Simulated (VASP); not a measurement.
The system is SrTe.

```
Sr Te
1.0
     0.00000    3.35276    3.35276
     3.35276    0.00000    3.35276
     3.35276    3.35276    0.00000
Sr Te
1 1
Direct
  0.00000 0.00000 0.00000
  0.50000 0.50000 0.50000
```

Base run:

```yaml
Program: VASP 6.6.1
Functional: PBE
Potentials_or_basis: VASP PAW PBE potentials, release 64 (Sr_sv, Te)
Cutoff: 500 eV
k_mesh: 4 × 4 × 4
Occupations: gaussian, width 0.01 eV
Spin: no spin polarisation
```

Its results: band gap on the k mesh 1.74 eV (least direct gap 2.47 eV); pressure 0.4 GPa.

Question: After a change of settings the same cell gave: band gap on the k mesh 2.36 eV (least direct gap 3.15 eV); pressure 0.0 GPa. Which change was it?
A. functional from PBE to PBE-based global hybrid with 40 % exact exchange; cutoff from 500 eV to 400 eV
B. functional from PBE to PBE-based screened hybrid with 15 % exact exchange; cutoff from 500 eV to 400 eV
C. occupations from gaussian, width 0.01 eV to methfessel-paxton, width 0.001 eV
D. k mesh from 4 × 4 × 4 to 2 × 2 × 2

Answer: B.

Caveats: spin-orbit coupling is left out, which moves the levels of the heavy elements; the PAW data sets were made with another functional, which shifts forces and pressure a little (at least some runs).

Run times: 9 timed runs behind this (inputs of 2 atoms) needed 8.2 s to 4.1 min of wall time each (median 9.9 s), on one MPI rank of Intel Xeon Platinum 8488C (Sapphire Rapids). Launch command: `mpirun -np 1 vasp_std > vasp.out`. The hosts were shared, so the times are rough.
